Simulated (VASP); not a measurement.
# CdS in VASP: further runs, part 2 of 2

VASP 6.6.1. The steps go on from the part before.

## 4. Single point, PBE

Contents of INCAR:

```
SYSTEM = CdS
PREC = Accurate ; ENCUT = 520
EDIFF = 1E-6 ; ISMEAR = 0
SIGMA = 0.1 ; LREAL = .FALSE.
LASPH = .TRUE. ; NELM = 100
ALGO = Normal ; ISIF = 2
LWAVE = .FALSE. ; LCHARG = .FALSE.
GGA = PE ; NBANDS = 46
```

Contents of KPOINTS:

```
Automatic mesh
0
G
  4 2 2
  0 0 0
```

Contents of POSCAR:

```
CdS
1.0
    1.9396188657     -3.7800413460      0.0000000000
   -1.9396188657      0.0000000000     -6.4096895929
    5.8188565971      3.7800413460      0.0000000000
Cd S
4 4
Direct
    0.9661991683      0.8647966732      0.4661991683
    0.4661991683      0.8647966732      0.9661991683
    0.3411991683      0.3647966732      0.3411991683
    0.8411991683      0.3647966732      0.8411991683
    0.1588008317      0.6352033268      0.1588008317
    0.6588008317      0.6352033268      0.6588008317
    0.7838008317      0.1352033268      0.2838008317
    0.2838008317      0.1352033268      0.7838008317
```

The run is started by

```
$ cat potpaw_PBE.64/Cd/POTCAR potpaw_PBE.64/S/POTCAR > POTCAR
$ mpirun -np 1 vasp_std > vasp.out
```

Wall time 69 s (1 thread of Intel Xeon 6975P-C (Granite Rapids), shared host); peak memory 0.3 GiB.

Results (log left out):

- Free energy: -23.5979 eV
- Pressure: 0.3 GPa
- Largest force: 0.020 eV/Å
- Band gap on the k mesh: 0.74 eV

Forces on the atoms (eV/Å):
```
Cd  -0.006  0.001  0.004
Cd  -0.006  0.001  0.004
Cd  -0.004  0.003  0.004
Cd  -0.004  0.003  0.004
S   -0.005  0.010 -0.004
S   -0.005  0.010 -0.004
S    0.015 -0.014 -0.004
S    0.015 -0.014 -0.004
```

Levels at points of the mesh, in eV from the valence-band top:
```
           k point  band 34  band 35  band 36  band 37  band 38  band 39
(0.00, 0.00, 0.00)    -0.22    -0.19     0.00     0.74     2.67     3.22
(0.50, 0.00, 0.00)    -1.42    -0.94    -0.94     3.66     3.66     4.36
(0.00, 0.50, 0.00)    -0.70    -0.21    -0.21     2.67     3.03     3.03
(0.50, 0.50, 0.00)    -1.07    -0.67    -0.67     3.27     3.27     4.23
(0.00, 0.00, 0.50)    -0.69    -0.42    -0.42     2.76     2.76     4.11
(0.50, 0.00, 0.50)    -0.70    -0.63    -0.63     2.67     3.22     3.73
(0.00, 0.50, 0.50)    -0.92    -0.46    -0.46     3.17     3.17     3.97
(0.50, 0.50, 0.50)    -0.70    -0.64    -0.64     2.60     2.60     2.67
```

Caveat: the k points lie up to 0.49 Å⁻¹ apart; semilocal functionals underestimate gaps, and a narrow one can read as zero.

## 5. Single point, PBE

Contents of INCAR:

```
SYSTEM = CdS
PREC = Accurate
ENCUT = 520
EDIFF = 1E-6
ISMEAR = 0
SIGMA = 0.1
LREAL = .FALSE.
LASPH = .TRUE.
NELM = 100
ALGO = Normal
ISIF = 2
LWAVE = .FALSE.
LCHARG = .FALSE.
GGA = PE
NBANDS = 46
```

KPOINTS is that of step 4.

Contents of POSCAR:

```
CdS
1.0
    1.9393491698     -3.7794370667     -0.0016084065
   -1.9229583230      0.0056860574     -6.4030103378
    5.8136035279      3.7771436023     -0.0174009964
Cd S
4 4
Direct
    0.9626089500      0.8647061174      0.4663452676
    0.4622591180      0.8646167360      0.9663480648
    0.3441878196      0.3645434115      0.3418411574
    0.8445798627      0.3647094483      0.8418321945
    0.1568760239      0.6352739020      0.1598893796
    0.6569104061      0.6353255896      0.6598538514
    0.7860896627      0.1354152610      0.2819904816
    0.2864881570      0.1354095341      0.7818996031
```

Potentials or basis: VASP PAW PBE potentials, release 64 (Cd, S).

The run is started by

```
$ cat potpaw_PBE.64/Cd/POTCAR potpaw_PBE.64/S/POTCAR > POTCAR
$ mpirun -np 1 vasp_std > vasp.out
```

OUTCAR:

```text
SYSTEM = CdS
   PREC = Accurate
   ENCUT = 520
   EDIFF = 1E-6
   ISMEAR = 0
   LREAL = .FALSE.
   LASPH = .TRUE.
   NELM = 100
   ISIF = 2
   GGA = PE

 ion  position               nearest neighbor table
   1  0.963  0.865  0.466-   6 2.58   5 2.59   7 2.60   8 2.61
   2  0.462  0.865  0.966-   5 2.58   6 2.59   8 2.60   7 2.61
   3  0.344  0.365  0.342-   7 2.58   7 2.58   5 2.60   6 2.60
   4  0.845  0.365  0.842-   8 2.58   8 2.58   6 2.60   5 2.60
   5  0.157  0.635  0.160-   2 2.58   1 2.59   3 2.60   4 2.60
   6  0.657  0.635  0.660-   1 2.58   2 2.59   4 2.60   3 2.60
   7  0.786  0.135  0.282-   3 2.58   3 2.58   1 2.60   2 2.61
[... 791 lines left out ...]
  Total        0.4489834      0.4423900      0.4540059     -0.0031657      0.0099436      0.0274549
  in kB        3.8318539      3.7755826      3.8747182     -0.0270179      0.0848636      0.2343143
  external PRESSURE =       3.8273849 kB  Pullay stress =       0.0000000 kB

 VOLUME and BASIS-vectors are now :
 -----------------------------------------------------------------------------
  energy-cutoff  :      520.00
  volume of cell :      187.73
      direct lattice vectors                 reciprocal lattice vectors
     1.939349170 -3.779437067 -0.001608406     0.128829110 -0.198466821 -0.038866329
    -1.922958323  0.005686057 -6.403010338    -0.000382685 -0.000129953 -0.156061727
     5.813603528  3.777143602 -0.017400996     0.128907911  0.066163193 -0.038654995

 POSITION                                       TOTAL-FORCE (eV/Angst)
 -----------------------------------------------------------------------------------
      2.91519     -1.87175     -5.54639         0.004439      0.003695     -0.001587
      4.85182      1.90787     -5.55371         0.003789     -0.000866     -0.003144
      1.95383     -0.00758     -2.34068         0.003490      0.000104     -0.003864
      5.83069     -0.01024     -2.35125         0.000354     -0.000337      0.001396
      0.01217      0.01463     -4.07070        -0.009769     -0.005583      0.000238
      3.88840      0.01322     -4.08054        -0.010673     -0.005127      0.000998
      2.90349     -1.90509     -0.87324         0.004388      0.002248      0.004754
      4.84087      1.87135     -0.88110         0.003983      0.005867      0.001209
 -----------------------------------------------------------------------------------
    total drift:                               -0.000125      0.000243     -0.000896

  FREE ENERGIE OF THE ION-ELECTRON SYSTEM (eV)
  ---------------------------------------------------
  free  energy   TOTEN  =       -23.5974312874 eV

  energy  without entropy=      -23.5974312816  energy(sigma->0) =      -23.59743128
```

Wall time 69 s (1 thread of Intel Xeon 6975P-C (Granite Rapids), shared host); peak memory 0.3 GiB.

Results:

```yaml
Free_energy: -23.5974 eV
Pressure: 0.4 GPa
Largest_force: 0.012 eV/Å
Band_gap_on_the_k_mesh: 0.75 eV
```

Forces on the atoms (eV/Å):
```
Cd   0.004  0.004 -0.002
Cd   0.004 -0.001 -0.003
Cd   0.003  0.000 -0.004
Cd   0.000  0.000  0.001
S   -0.010 -0.006  0.000
S   -0.011 -0.005  0.001
S    0.004  0.002  0.005
S    0.004  0.006  0.001
```

Caveat: the k points lie up to 0.49 Å⁻¹ apart; semilocal functionals underestimate gaps, and a narrow one can read as zero.

## 6. Single point, PBE (22.09 Å³/atom)

This run uses another cell than the first one, of 22.09 Å³/atom.

Contents of INCAR:

```
PREC = Accurate ; ENCUT = 520
EDIFF = 1E-7 ; ISMEAR = 0
SIGMA = 0.02 ; LREAL = F
LASPH = T ; NELM = 100
ALGO = Normal ; ISIF = 2
LWAVE = F ; LCHARG = F
GGA = PE ; NBANDS = 26
```

Contents of KPOINTS:

```
regular mesh
0
Gamma
  8 8 8
```

Contents of POSCAR:

```
CdS
1.0
    0.0000000000      3.6408928934      6.3555629512
    1.9090437160      0.0000000000      6.3555629512
    1.9090437160      3.6408928934      0.0000000000
Cd S
2 2
Direct
    0.5669361522      0.5669361522      0.9330638478
    0.3169361522      0.3169361522      0.6830638478
    0.6830638478      0.6830638478      0.3169361522
    0.9330638478      0.9330638478      0.5669361522
```

Potentials or basis: VASP PAW PBE potentials, release 64 (Cd, S).

The run is started by

```
$ cat potpaw_PBE.64/Cd/POTCAR potpaw_PBE.64/S/POTCAR > POTCAR
$ mpirun -np 1 vasp_std > vasp.out
```

Wall time 3.7 min (1 thread of Intel Xeon 6975P-C (Granite Rapids), shared host); peak memory 0.39 GiB.

It converged, with:

```yaml
Free_energy: -11.7421 eV
Pressure: 4.4 GPa
Largest_force: 0.003 eV/Å
Band_gap_on_the_k_mesh: 0.88 eV
```

Forces on the atoms (eV/Å):
```
Cd   0.000  0.000 -0.003
Cd   0.000  0.000 -0.003
S    0.000  0.000  0.003
S    0.000  0.000  0.003
```

Stress tensor (GPa, compression positive):
```
4.41 0.00 0.00
0.00 4.33 0.00
0.00 0.00 4.46
```

Levels at points of the mesh, in eV from the valence-band top:
| k point | band 16 | band 17 | band 18 | band 19 | band 20 | band 21 |
| --- | --- | --- | --- | --- | --- | --- |
| (0.00, 0.00, 0.00) | -0.37 | -0.28 | 0.00 | 0.88 | 3.76 | 6.21 |
| (0.50, 0.00, 0.00) | -1.87 | -1.18 | -0.83 | 2.70 | 3.16 | 4.22 |
| (0.50, 0.50, 0.00) | -1.07 | -0.28 | -0.28 | 3.17 | 3.17 | 6.47 |
| (0.50, 0.00, 0.50) | -2.66 | -0.82 | -0.82 | 3.69 | 3.69 | 5.51 |
| (0.00, 0.50, 0.50) | -1.24 | -0.81 | -0.81 | 2.52 | 2.52 | 5.91 |

Caveat: the cell stands under pressure.

## 7. Single point, PBE (22.79 Å³/atom)

This run uses another cell than the first one, of 22.79 Å³/atom.

Contents of INCAR:

```
SYSTEM = CdS
PREC = Accurate
ENCUT = 520
EDIFF = 1E-7
ISMEAR = 0
SIGMA = 0.02
LREAL = .FALSE.
LASPH = .TRUE.
NELM = 80
ALGO = Normal
ISIF = 2
LWAVE = .FALSE.
LCHARG = .FALSE.
GGA = PE
NBANDS = 26
```

Contents of KPOINTS:

```
Automatic mesh
0
G
  8 8 8
  0 0 0
```

Contents of POSCAR:

```
CdS
1.0
    0.0000000000      3.7148433534      6.3788894227
    1.9236944993      0.0000000000      6.3788894227
    1.9236944993      3.7148433534      0.0000000000
Cd S
2 2
Direct
    0.5673786530      0.5673786530      0.9326213470
    0.3173786530      0.3173786530      0.6826213470
    0.6826213470      0.6826213470      0.3173786530
    0.9326213470      0.9326213470      0.5673786530
```

The run is started by

```
$ cat potpaw_PBE.64/Cd/POTCAR potpaw_PBE.64/S/POTCAR > POTCAR
$ mpirun -np 1 vasp_std > vasp.out
```

Run time: 4.4 min. Hardware: 1 thread of Intel Xeon 6975P-C (Granite Rapids), shared host; peak memory 0.4 GiB.

It converged, with:

```
Free energy            : -11.7998 eV
Pressure               : 2.2 GPa
Band gap on the k mesh : 0.82 eV
```

Stress tensor (GPa, compression positive):
```
2.25 0.00 0.00
0.00 2.15 0.00
0.00 0.00 2.27
```

Levels at points of the mesh, in eV from the valence-band top:
| k point | band 15 | band 16 | band 17 | band 18 | band 19 | band 20 | band 21 | band 22 |
| --- | --- | --- | --- | --- | --- | --- | --- | --- |
| (0.00, 0.00, 0.00) | -0.56 | -0.29 | -0.23 | 0.00 | 0.82 | 3.70 | 6.08 | 7.01 |
| (0.50, 0.00, 0.00) | -2.26 | -1.77 | -1.11 | -0.76 | 2.70 | 3.20 | 4.28 | 6.53 |
| (0.50, 0.50, 0.00) | -1.03 | -1.03 | -0.24 | -0.24 | 3.10 | 3.10 | 6.39 | 6.39 |
| (0.50, 0.00, 0.50) | -2.51 | -2.51 | -0.71 | -0.71 | 3.73 | 3.73 | 5.56 | 5.56 |
| (0.00, 0.50, 0.50) | -1.12 | -1.12 | -0.71 | -0.71 | 2.58 | 2.58 | 6.00 | 6.00 |

A k mesh can miss the band edges.

## 8. Overview

| cell | k mesh | smearing | gap on the mesh (eV) | pressure (GPa) | largest force (eV/Å) |
| --- | --- | --- | --- | --- | --- |
| a = 6.837, b = 6.046, c = 4.124 Å, angles 82.2, 61.2, 36.7°, 4 atoms, atomic positions A | 6 × 6 × 6 | gaussian 0.1 eV | 1.31 | 19.9 | 1.43 |
| a = 7.435, b = 6.693, c = 4.249 Å, angles 82.4, 63.1, 34.5°, 4 atoms, atomic positions B | 6 × 6 × 6 | gaussian 0.1 eV | 0.74 | 0.3 | - |
| a = 4.249, b = 6.697, c = 6.939 Å, angles 104.1, 95.8, 97.6°, 8 atoms, atomic positions C | 4 × 2 × 2 | gaussian 0.1 eV | 0.74 | 0.3 | 0.02 |
| a = 4.248, b = 6.686, c = 6.933 Å, angles 103.8, 95.8, 97.6°, 8 atoms, atomic positions D | 4 × 2 × 2 | gaussian 0.1 eV | 0.75 | 0.4 | 0.01 |
| a = 7.325, b = 6.636, c = 4.111 Å, angles 82.3, 63.9, 33.8°, 4 atoms, atomic positions E | 8 × 8 × 8 | gaussian 0.02 eV | 0.88 | 4.4 | - |
| a = 7.382, b = 6.663, c = 4.183 Å, angles 82.4, 63.5, 34.2°, 4 atoms, atomic positions F | 8 × 8 × 8 | gaussian 0.02 eV | 0.82 | 2.2 | - |

Alike in all rows: task single point; level PBE; potentials or basis VASP PAW PBE potentials, release 64 (Cd, S); no spin polarisation; cutoff (eV) 520.

Caveats: some runs use coarse meshes; semilocal functionals underestimate gaps, and a narrow one can read as zero (at least some runs); the stress differs along the axes, from 10 to 27 GPa (at least some runs); forces of over 1 eV/Å act on the atoms, so gaps and moduli don't describe the material at rest (at least some runs); the cell stands under pressure (at least some runs).

Absolute energies hang on the potentials; compare differences alone.
